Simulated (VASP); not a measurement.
# Si6As (Im-3m) in VASP: relaxation of cell and atoms with PBE

Aim: the relaxation of cell and atoms of Si6As with PBE.

Everything below comes from runs of VASP 6.6.1. Logs are shortened: lines on timing, memory, paths and dates and some standing lists are left out, and cuts for length are marked.

## 1. The cell of the first run

It takes space group Im-3m (No. 229, cubic). The conventional cell has a = 6.744 Å, b = 6.744 Å, c = 6.744 Å, α = 90.00°, β = 90.00°, γ = 90.00°. Si (site symmetry 4mm) has 1 As at 1.97 Å within 2.6 Å. Within 2.6 Å of As (site symmetry m-3m) lie 6 Si at 1.97 Å.

The cell was generated, and may not be a known phase.

## 2. Relaxation of cell and atoms, PBE

INCAR

```
ALGO     = Normal         # electronic algorithm
EDIFF    = 1E-7           # SCF threshold, eV
EDIFFG   = -0.08          # ionic threshold
ENCUT    = 500            # plane-wave cutoff, eV
GGA      = PE             # functional
GGA_COMPAT= False        
IBRION   = 2              # ionic algorithm
ISIF     = 3              # what is computed and relaxed
ISMEAR   = 0              # smearing method
LASPH    = True           # aspherical terms in the spheres
LCHARG   = False          # write CHGCAR
LREAL    = False          # projectors in reciprocal space
LWAVE    = False          # write WAVECAR
NELM     = 120            # most SCF steps
NELMIN   = 4            
NSW      = 36             # ionic steps
PREC     = Accurate       # precision mode
SIGMA    = 0.2            # smearing width, eV
```

KPOINTS

```
k-points
0
Gamma
  4 4 4
```

POSCAR

```
Si6As
1.0
   -3.3722227100      3.3722227100      3.3722227100
    3.3722227100     -3.3722227100      3.3722227100
    3.3722227100      3.3722227100     -3.3722227100
Si As
6 1
Direct
    0.0000000000      0.2913928600      0.2913928600
    0.0000000000      0.7086071400      0.7086071400
    0.2913928600      0.0000000000      0.2913928600
    0.7086071400      0.0000000000      0.7086071400
    0.2913928600      0.2913928600      0.0000000000
    0.7086071400      0.7086071400      0.0000000000
    0.0000000000      0.0000000000      0.0000000000
```

Potentials or basis: VASP PAW PBE potentials, release 64 (Si, As).

The run is started by

```bash
cat potpaw_PBE.64/Si/POTCAR potpaw_PBE.64/As/POTCAR > POTCAR
mpirun -np 1 vasp_std > vasp.out
```

OUTCAR:

```text
EDIFF = 1E-7
   EDIFFG = -0.08
   ENCUT = 500
   GGA = PE
   IBRION = 2
   ISIF = 3
   ISMEAR = 0
   LASPH = True
   LREAL = False
   NELM = 120
   NELMIN = 4
   NSW = 36
   PREC = Accurate

 ion  position               nearest neighbor table
   1  0.000  0.291  0.291-   7 1.97   5 2.78   3 2.78   4 2.78   6 2.78   2 2.81
   2  0.000  0.709  0.709-   7 1.97   3 2.78   4 2.78   6 2.78   5 2.78   1 2.81
   3  0.291  0.000  0.291-   7 1.97   5 2.78   1 2.78   2 2.78   6 2.78   4 2.81
   4  0.709  0.000  0.709-   7 1.97   1 2.78   2 2.78   6 2.78   5 2.78   3 2.81
   5  0.291  0.291  0.000-   7 1.97   3 2.78   1 2.78   2 2.78   4 2.78   6 2.81
   6  0.709  0.709  0.000-   7 1.97   1 2.78   2 2.78   4 2.78   3 2.78   5 2.81
   7  0.000  0.000  0.000-   1 1.97   2 1.97   3 1.97   4 1.97   5 1.97   6 1.97

  LATTYP: Found a body centered cubic cell.
 ALAT       =     6.7444454200

  Lattice vectors:

 A1 = (  -3.3722227100,   3.3722227100,   3.3722227100)
 A2 = (   3.3722227100,  -3.3722227100,   3.3722227100)
 A3 = (   3.3722227100,   3.3722227100,  -3.3722227100)

Analysis of symmetry for initial positions (statically):
=====================================================================
 Subroutine PRICEL returns:
 Original cell was already a primitive cell.

 Routine SETGRP: Setting up the symmetry group for a
 body centered cubic supercell.

 Subroutine GETGRP returns: Found 48 space group operations
 (whereof 48 operations were pure point group operations)
 out of a pool of 48 trial point group operations.

The static configuration has the point symmetry O_h .

Analysis of symmetry for dynamics (positions and initial velocities):
=====================================================================
 Subroutine PRICEL returns:
 Original cell was already a primitive cell.

 Routine SETGRP: Setting up the symmetry group for a
 body centered cubic supercell.

 Subroutine GETGRP returns: Found 48 space group operations
 (whereof 48 operations were pure point group operations)
 out of a pool of 48 trial point group operations.

The dynamic configuration has the point symmetry O_h .

 Subroutine INISYM returns: Found 48 space group operations
 (whereof 48 operations are pure point group operations),
 and found     1 'primitive' translations

----------------------------------------------------------------------------------------

                                     Primitive cell

  volume of cell :     153.3941

  direct lattice vectors                    reciprocal lattice vectors
    -3.372222710  3.372222710  3.372222710     0.000000000  0.148270160  0.148270160
     3.372222710 -3.372222710  3.372222710     0.148270160  0.000000000  0.148270160
     3.372222710  3.372222710 -3.372222710     0.148270160  0.148270160  0.000000000

  length of vectors
     5.840861068  5.840861068  5.840861068     0.209685671  0.209685671  0.209685671

  position of ions in fractional coordinates (direct lattice)
     0.000000000  0.291392860  0.291392860
     0.000000000  0.708607140  0.708607140
     0.291392860  0.000000000  0.291392860
     0.708607140  0.000000000  0.708607140
     0.291392860  0.291392860  0.000000000
     0.708607140  0.708607140  0.000000000
     0.000000000  0.000000000  0.000000000

  ion indices of the primitive-cell ions
   primitive index   ion index
                 1           1
                 2           2
                 3           3
                 4           4
                 5           5
                 6           6
                 7           7

----------------------------------------------------------------------------------------

 KPOINTS: k-points

Automatic generation of k-mesh.
 Grid dimensions read from file:
 generate k-points for:    4    4    4

 Generating k-lattice:

  Cartesian coordinates                     Fractional coordinates (reciprocal lattice)
     0.000000000  0.037067540  0.037067540     0.250000000  0.000000000  0.000000000
     0.037067540  0.000000000  0.037067540     0.000000000  0.250000000  0.000000000
     0.037067540  0.037067540  0.000000000     0.000000000  0.000000000  0.250000000

  Length of vectors
     0.052421418  0.052421418  0.052421418

  Shift w.r.t. Gamma in fractional coordinates (k-lattice)
     0.000000000  0.000000000  0.000000000

 Subroutine IBZKPT returns following result:
 ===========================================

 Found      8 irreducible k-points:

 Following reciprocal coordinates:
            Coordinates               Weight
  0.000000  0.000000  0.000000      1.000000
  0.250000  0.000000  0.000000     12.000000
  0.500000  0.000000  0.000000      6.000000
  0.250000  0.250000  0.000000     24.000000
  0.250000  0.250000  0.250000      2.000000
 -0.250000  0.250000  0.250000      6.000000
  0.500000  0.500000  0.250000     12.000000
  0.500000  0.500000  0.500000      1.000000
   k-points           NKPTS =      8   k-points in BZ     NKDIM =      8   number of bands    NBANDS=     18
   number of dos      NEDOS =    301   number of ions     NIONS =      7
   total plane-waves  NPLWV = 110592
   dimension x,y,z NGX =    48 NGY =   48 NGZ =   48
   dimension x,y,z NGXF=    96 NGYF=   96 NGZF=   96
   ions per type =               6   1
   NGX,Y,Z   is equivalent  to a cutoff of  13.66, 13.66, 13.66 a.u.
   NGXF,Y,Z  is equivalent  to a cutoff of  27.32, 27.32, 27.32 a.u.
 SYSTEM =  unknown system
   PREC   = accura    normal or accurate (medium, high low for compatibility)
   ISTART =      0    job   : 0-new  1-cont  2-samecut
   ICHARG =      2    charge: 1-file 2-atom 10-const
   ISPIN  =      1    spin polarized calculation?
   LNONCOLLINEAR =      F non collinear calculations
   LSORBIT =      F    spin-orbit coupling
   LASPH  =      T    aspherical Exc in radial PAW
   ENCUT  =  500.0 eV  36.75 Ry    6.06 a.u.  10.65 10.65 10.65*2*pi/ulx,y,z
   NELM   =    120;   NELMIN=  4; NELMDL= -5     # of ELM steps
   EDIFF  = 0.1E-06   stopping-criterion for ELM
   LREAL  =      F    real-space projection
   EDIFFG = -.8E-01   stopping-criterion for IOM
   NSW    =     36    number of steps for IOM
   IBRION =      2    ionic relax: 0-MD 1-quasi-New 2-CG
   NFREE  =      1    steps in history (QN), initial steepest desc. (CG)
   ISIF   =      3    stress and relaxation
   ISYM   =      2    0-nonsym 1-usesym 2-fastsym
   POTIM  = 0.5000    time-step for ionic-motion
   TEBEG  =    0.0;   TEEND  =   0.0 temperature during run
   PSTRESS=    0.0 pullay stress
   NELECT =      29.0000    total number of electrons
   NUPDOWN=      -1.0000    fix difference up-down
   EMIN   =  10.00;   EMAX   =-10.00  energy-range for DOS
   EFERMI =   0.00;   METHOD = LEGACY
   ISMEAR =     0;   SIGMA  =   0.20  broadening in eV -4-tet -1-fermi 0-gaus
   EFERMI_NEDOS =   21; number of points for ismear=-14 and -15
   IALGO  =     38    algorithm
   IMIX   =      4    mixing-type and parameters
     AMIX     =   0.40;   BMIX     =  1.00
     AMIX_MAG =   1.60;   BMIX_MAG =  1.00
  volume/ion in A,a.u.               =      21.91       147.88
  Fermi-wavevector in a.u.,A,eV,Ry     =   0.939589  1.775566 12.011597  0.882827
  Thomas-Fermi vector in A             =   2.066916
   LORBIT       =      0    0 simple, 1 ext, 2 COOP (PROOUT), +10 PAW based schemes
   GGA     = PE    functional components
   LHFCALC =     F    Hartree Fock is set to
   AEXX    =    0.0000 exact exchange contribution
   IVDW    =     0    specifies the selected vdW correction
   LEPSILON=     F    determine dielectric tensor
   LRPA    =     F    only Hartree local field effects (RPA)
 conjugate gradient relaxation of ions
 non-spin polarized calculation
 Gauss-broadening in eV      SIGMA  =   0.20
  energy-cutoff  :      500.00
  volume of cell :      153.39
 maximum number of plane-waves:      3925
 NGX is ok and might be reduce to    48
   NGX = 21   NGY = 21   NGZ = 21

--------------------------------------- Ionic step        1  -------------------------------------------

 number of electron      29.0000001 magnetization

 Free energy of the ion-electron system (eV)
  ---------------------------------------------------
  ext. energy  EPLUGINS =         0.00000000
  ---------------------------------------------------
  free energy    TOTEN  =       -17.34317539 eV

  energy without entropy =      -17.24944255  energy(sigma->0) =      -17.29630897

 E-fermi :   5.2744     XC(G=0):  -9.1799

 val. band max:        5.2391419110   @ k =   0.5000   0.5000   0.5000
 cond. band min:       5.3771661000   @ k =   0.2500   0.2500   0.0000
 fundamental gap:      0.1380241891
 Fermi energy:         5.2744084402

 k-point     1 :       0.0000    0.0000    0.0000
  band No.  band energies     occupation
      1     -12.7778      2.00000
      2      -5.5633      2.00000
      3      -5.5633      2.00000
      4      -5.5633      2.00000
      5      -2.4821      2.00000
      6      -0.9582      2.00000
[... 10 lines left out ...]
     17       5.5127      0.09197
     18       5.5127      0.09197
[... 261 lines left out ...]
  FREE ENERGIE OF THE ION-ELECTRON SYSTEM (eV)
  ---------------------------------------------------
  free  energy   TOTEN  =       -26.0346915628 eV

  energy  without entropy=      -25.9160952996  energy(sigma->0) =      -25.97539343

[... ionic steps 4 to 12 ...]

--------------------------------------- Ionic step       13  -------------------------------------------

 number of electron      28.9999999 magnetization

------------------------ aborting loop because EDIFF is reached ----------------------------------------

  FORCE on cell =-STRESS in cart. coord.  units (eV):
  Direction    XX          YY          ZZ          XY          YZ          ZX
  --------------------------------------------------------------------------------------
  -------------------------------------------------------------------------------------
  Total        0.7482744      0.7482744      0.7482744      0.0000000     -0.0000000      0.0000000
  in kB        6.8093758      6.8093758      6.8093758      0.0000000     -0.0000000      0.0000000
  external PRESSURE =       6.8093758 kB  Pullay stress =       0.0000000 kB
[... 67 lines left out ...]
  energy  without entropy=      -26.5369692191  energy(sigma->0) =      -26.61878388

--------------------------------------- Ionic step       15  -------------------------------------------

 number of electron      29.0000001 magnetization

 Free energy of the ion-electron system (eV)
  ---------------------------------------------------
  ext. energy  EPLUGINS =         0.00000000
  ---------------------------------------------------
  free energy    TOTEN  =       -26.70945067 eV

  energy without entropy =      -26.54174371  energy(sigma->0) =      -26.62559719

 E-fermi :   3.9001     XC(G=0):  -8.7454

 val. band max:        3.8832934754   @ k =   0.2500   0.0000   0.0000
 cond. band min:       3.9071003668   @ k =   0.5000   0.5000   0.2500
 fundamental gap:      0.0238068914
 Fermi energy:         3.9000814641

 k-point     1 :       0.0000    0.0000    0.0000
  band No.  band energies     occupation
      1      -9.5889      2.00000
      2      -4.9449      2.00000
      3      -4.2073      2.00000
      4      -4.2073      2.00000
      5      -3.3880      2.00000
      6      -3.3880      2.00000
[... 10 lines left out ...]
     17       3.6657      1.90251
     18       3.6657      1.90251
[... 179 lines left out ...]
  FREE ENERGIE OF THE ION-ELECTRON SYSTEM (eV)
  ---------------------------------------------------
  free  energy   TOTEN  =       -26.7094506661 eV

  energy  without entropy=      -26.5417437138  energy(sigma->0) =      -26.62559719

 reached required accuracy - stopping structural energy minimisation
```

Wall time 7.1 min (1 thread of Intel Xeon (Emerald Rapids), shared host); peak memory 0.34 GiB.

What came out:

* Free energy: -26.7095 eV
* Relaxed volume: 25.69 Å³/atom
* Relaxed cell: a = 6.158 Å, b = 6.158 Å, c = 6.158 Å, α = 109.47°, β = 109.47°, γ = 109.47°
* Space group after relaxing (to 0.1 Å): Im-3m (No. 229)
* Energy gained by relaxing: 1338.0 meV/atom
* Ionic steps: 15
* Pressure after relaxing: 0.0 GPa
* Largest force after relaxing: 0.022 eV/Å

Forces on the atoms (eV/Å):
```
Si   0.022  0.000  0.000
Si  -0.022  0.000  0.000
Si   0.000  0.022  0.000
Si   0.000 -0.022  0.000
Si   0.000  0.000  0.022
Si   0.000  0.000 -0.022
As   0.000  0.000  0.000
```

The path:
```
step  energy change (eV)  largest force (eV/Å)  pressure (GPa)  volume (Å³)
   1              0.0000                9.3404           34.25       153.39
   2             -7.1160                0.1300           -5.32       282.65
   3             -8.6915                0.6753           -3.25       212.23
   4             -8.7052                0.6660           -3.07       210.76
   5             -8.7077                0.7855           -1.74       201.96
   6             -8.7194                0.7141           -2.35       205.50
   7             -8.7178                0.7327           -2.16       204.35
   8             -8.9698                0.7999           -1.30       194.68
   9             -9.2527                0.6372            2.83       167.48
  10             -9.2557                0.7177           -0.53       181.66
  11             -9.3431                0.2889            0.56       174.48
  12             -9.3442                0.1825            0.83       173.38
  13             -9.3567                0.1853            0.68       176.06
  14             -9.3574                0.1128            0.70       175.54
  15             -9.3663                0.0224           -0.04       179.80
```

Final structure:
```xyz
7
Lattice="-3.5556 3.5556 3.5556 3.5556 -3.5556 3.5556 3.5556 3.5556 -3.5556" Properties=species:S:1:pos:R:3 pbc="T T T"
Si    2.4465    0.0000    0.0000
Si    4.6647    0.0000    0.0000
Si    0.0000    2.4465    0.0000
Si    0.0000    4.6647    0.0000
Si    0.0000    0.0000    2.4465
Si    0.0000    0.0000    4.6647
As    0.0000    0.0000    0.0000
```

Levels at points of the mesh, in eV from the Fermi level:
```tsv
k point	band 11	band 12	band 13	band 14	band 15	band 16	band 17	band 18
(0.00, 0.00, 0.00)	-1.25	-1.25	-1.25	-0.61	-0.61	-0.23	-0.23	-0.23
(0.50, 0.00, 0.00)	-1.82	-0.97	-0.88	-0.19	-0.13	0.18	0.21	1.53
(0.50, 0.50, 0.50)	-0.50	-0.50	-0.15	-0.15	-0.15	0.36	0.36	0.36
```

Caveat: the volume moved by over 15 % at a fixed basis, so the end points are rough; the highest band is partly filled, so the run has too few bands.
